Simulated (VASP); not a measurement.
A run of VASP 6.6.1 is set up as follows.

The input INCAR:

```
SYSTEM = Ge3As2
PREC = Accurate ; ENCUT = 500
EDIFF = 1E-6 ; ISMEAR = 0
SIGMA = 0.1 ; LREAL = .FALSE.
LASPH = .TRUE. ; NELM = 120
ALGO = Normal ; ISIF = 2
LWAVE = .FALSE. ; LCHARG = .FALSE.
GGA = PE ; NBANDS = 34
GGA_COMPAT = .FALSE.
```

KPOINTS

```
regular mesh
0
G
  10 10 10
  0 0 0
```

File POSCAR:

```
Ge3As2
1.0
   -1.9472632906      6.1535940960      2.4741394193
    1.9472632906     -6.1535940960      2.4741394193
    1.9472632906      6.1535940960     -2.4741394193
Ge As
3 2
Direct
    0.3173982756      0.1698978961      0.1475003795
    0.0223975166      0.1698978961      0.8524996205
    0.8894914608      0.3894914608      0.5000000000
    0.6657271157      0.0103558860      0.6553712297
    0.3549846564      0.0103558860      0.3446287703
```

Potentials or basis: VASP PAW PBE potentials, release 64 (Ge_d, As).

Launch:

```sh
$ cat potpaw_PBE.64/Ge_d/POTCAR potpaw_PBE.64/As/POTCAR > POTCAR
$ mpirun -np 1 vasp_std > vasp.out
```

Q: Estimate the pressure.

A: -1.2 GPa.

Q: Predict the largest force.

A: 0.020 eV/Å.

Q: Predict the band gap on the k mesh.

A: Zero (bands 26 and 27 overlap by 0.99 eV).

Forces in eV/Å, atoms in the order of the input:
```
Ge   0.000 -0.018 -0.008
Ge   0.000  0.018 -0.008
Ge   0.000  0.000  0.001
As   0.000 -0.012  0.008
As   0.000  0.012  0.008
```

Timing: the PBE single point behind this (5 atoms in its input) took 34 min of wall time on one MPI rank of Intel Xeon 8259CL. The host was shared with other jobs, which can slow a run.
